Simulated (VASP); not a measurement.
A run of VASP 6.6.1:

File INCAR:

```
PREC = Accurate ; ENCUT = 600
EDIFF = 1E-7 ; ISMEAR = 0
SIGMA = 0.1 ; LREAL = False
LASPH = True ; NELM = 100
ALGO = Normal ; ISIF = 3
LWAVE = False ; LCHARG = False
GGA = PE ; IBRION = 2
NSW = 100 ; EDIFFG = -0.01
```

The input KPOINTS:

```
Automatic mesh
0
Gamma
  12 12 12
```

POSCAR

```
NbBiF
1.0
    4.2032678700      0.0000000000      0.0000000000
   -2.1016339300      3.6401367500      0.0000000000
    0.0000000000      0.0000000000      4.1747020900
Nb Bi F
1 1 1
Direct
    0.0000000000      0.0000000000      0.0000000000
    0.6666666700      0.3333333300      0.5000000000
    0.3333333300      0.6666666700      0.5000000000
```

Potentials or basis: VASP PAW PBE potentials, release 64 (Nb_sv, Bi_d, F).

The run is started by

```sh
$ cat potpaw_PBE.64/Nb_sv/POTCAR potpaw_PBE.64/Bi_d/POTCAR potpaw_PBE.64/F/POTCAR > POTCAR
$ mpirun -np 1 vasp_std > vasp.out
```

Hardware: 1 thread of Intel(R) Xeon(R) 6975P-C (Granite Rapids), with other jobs on the host.

**Question.** Estimate the wall time of this run.

**Answer.** Run time: 21 min on 1 thread of Intel(R) Xeon(R) 6975P-C (Granite Rapids) (shared host), peak memory 0.41 GiB. Counts: scf iterations 195, k points 133, ion steps 17.
